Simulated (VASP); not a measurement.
**Cd2I3: single point with PBE**

The system is Cd2I3.

```
CELL_PARAMETERS angstrom
5.91010 0.00000 0.00000
0.00000 5.91010 0.00000
0.00000 0.00000 6.11999
ATOMIC_POSITIONS crystal
Cd 0.00000 0.50000 0.00000
Cd 0.50000 0.00000 0.00000
I 0.00000 0.00000 0.50000
I 0.50000 0.50000 0.50000
I 0.00000 0.00000 0.00000
```

The cell was generated, and may not be a known phase.

- Program: VASP 6.6.1
- Task: single point
- Functional: PBE
- Potentials or basis: VASP PAW PBE potentials, release 64 (Cd, I)
- Cutoff: 520 eV
- k mesh: 4 × 4 × 4
- Occupations: gaussian, width 0.1 eV
- Spin: no spin polarisation

The pressure is 1.1 GPa and the band gap on the k mesh is zero (an odd number of electrons rules out a gap without spin polarisation).

Stress tensor (GPa, compression positive):
```
 2.24  0.00  0.00
 0.00  2.24  0.00
 0.00  0.00 -1.12
```

Levels at points of the mesh, in eV from the Fermi level:
```tsv
k point	band 20	band 21	band 22	band 23	band 24	band 25
(0.00, 0.00, 0.00)	-1.18	-1.18	-0.46	-0.46	1.62	4.41
(0.50, 0.00, 0.00)	-1.17	-1.03	-0.31	1.11	1.66	3.11
(0.50, 0.50, 0.00)	-0.39	-0.39	1.05	1.63	1.63	1.69
(0.00, 0.00, 0.50)	-2.11	-1.08	-0.45	-0.45	-0.11	2.87
(0.50, 0.00, 0.50)	-1.49	-1.28	-1.18	-0.94	1.60	2.82
(0.50, 0.50, 0.50)	-1.58	-0.29	-0.29	1.32	1.32	2.24
```

It took 57 s on 1 thread of Intel(R) Xeon(R) 6975P-C (Granite Rapids) (shared host), peak memory 0.36 GiB.

Caveat: spin-orbit coupling is left out, which moves the levels of the heavy elements; an odd number of electrons without spin polarisation forces a metal; a magnetic or distorted state may lie lower.
